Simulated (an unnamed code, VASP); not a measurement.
**Al24H3NO36 in VASP and in the unnamed code**

```xyz
64
Lattice="9.5180 0.0000 0.0000 -4.7590 8.2428 0.0000 0.0000 0.0000 21.5063" Properties=species:S:1:pos:R:3 pbc="T T T"
Al    0.0000    0.0000    4.6652
Al    2.4181    1.3570    6.4614
Al   -0.0375   -0.0230    7.5717
Al    2.3795    1.3738    2.5000
Al    0.0000    2.7476    4.1760
Al   -0.0262    2.7799    6.7986
Al   -2.3795    4.1214    4.6652
Al    0.0150    5.4830    6.5742
Al   -2.4066    4.1267    7.8043
Al    0.0000    5.4952    2.5000
Al   -2.3795    6.8690    4.1760
Al   -2.3874    6.8687    6.8407
Al    4.7590    0.0000    4.6652
Al    7.1209    1.3835    6.5796
Al    4.7620    0.0051    7.8087
Al    7.1385    1.3738    2.5000
Al    4.7590    2.7476    4.1760
Al    4.7185    2.7654    6.8268
Al    2.3795    4.1214    4.6652
Al    4.7108    5.4681    6.5672
Al    2.4523    4.2794    8.4365
Al    4.7590    5.4952    2.5000
Al    2.3795    6.8690    4.1760
Al    2.3579    6.8282    6.8244
O     1.4574    0.0000    3.3380
O    -0.7287    1.2621    3.3380
O     1.6508    2.8593    3.3380
O     3.8479    1.4360    7.6997
O     1.5990    2.7087    7.7813
O     1.6694    0.0970    7.6877
O    -1.4975    2.7557    5.5519
O     0.7399    1.4551    5.5747
O     0.7415    3.9956    5.5525
O    -0.9221    4.1214    3.3380
O    -3.1082    5.3836    3.3380
O    -0.7287    6.9807    3.3380
O     1.4983    5.5183    7.6776
O    -0.8165    6.7653    7.7222
O    -0.7090    4.1623    7.7259
O    -3.8895    6.9025    5.5908
O    -1.6560    5.5768    5.5618
O    -1.6314    8.1339    5.5325
O     6.2164    0.0000    3.3380
O     4.0303    1.2621    3.3380
O     6.4098    2.8593    3.3380
O     8.6604    1.4675    7.7180
O     6.2999    2.6374    7.7244
O     6.4534    0.0339    7.7187
O     3.2706    2.7370    5.5196
O     5.4846    1.4497    5.5604
O     5.5060    4.0283    5.5513
O     3.8369    4.1214    3.3380
O     1.6508    5.3836    3.3380
O     4.0303    6.9807    3.3380
O     6.2358    5.5759    7.7261
O     3.9209    6.7307    7.7242
O     4.0106    4.1585    7.6740
O     0.8908    6.8856    5.5510
O     3.1089    5.6048    5.5025
O     3.1662    8.1718    5.5986
N     2.3736    4.0207   10.2280
H     1.5516    2.1303    8.5675
H     1.6609    4.4870   10.7828
H     3.2309    3.9866   10.7719
```

Alike in both runs: task single point; functional LDA; k mesh 1 × 1 × 1; occupations gaussian, width 0.03 eV; no spin polarisation.

```csv
,VASP,unnamed code
version,VASP 6.6.1,unnamed code
potentials or method,"VASP PAW LDA potentials, release 64 (Al, O, N, H)","scalar-relativistic, plane waves, PAW"
plane-wave cutoff (eV),520,420
valence electrons in the cell,296,296
```

VASP gave:

| Quantity | Value |
| --- | --- |
| rms of the force components (eV/Å) | 1.203 |

Task: Which values does the unnamed code return?

Result: rms of the force components (eV/Å): 1.215.

LDA's correlation is that of Perdew and Zunger in VASP and of Perdew and Wang (1992) in the unnamed code.

How long it took:

- unnamed code: 2.2 s of wall time on 1 NVIDIA H100 GPU, with 4 threads of an AMD EPYC 7R13 (Zen 3).

Each time is that of a single run on a host shared with other jobs, which can slow it. A run may also have computed things that aren't shown. The unnamed code was a development build.
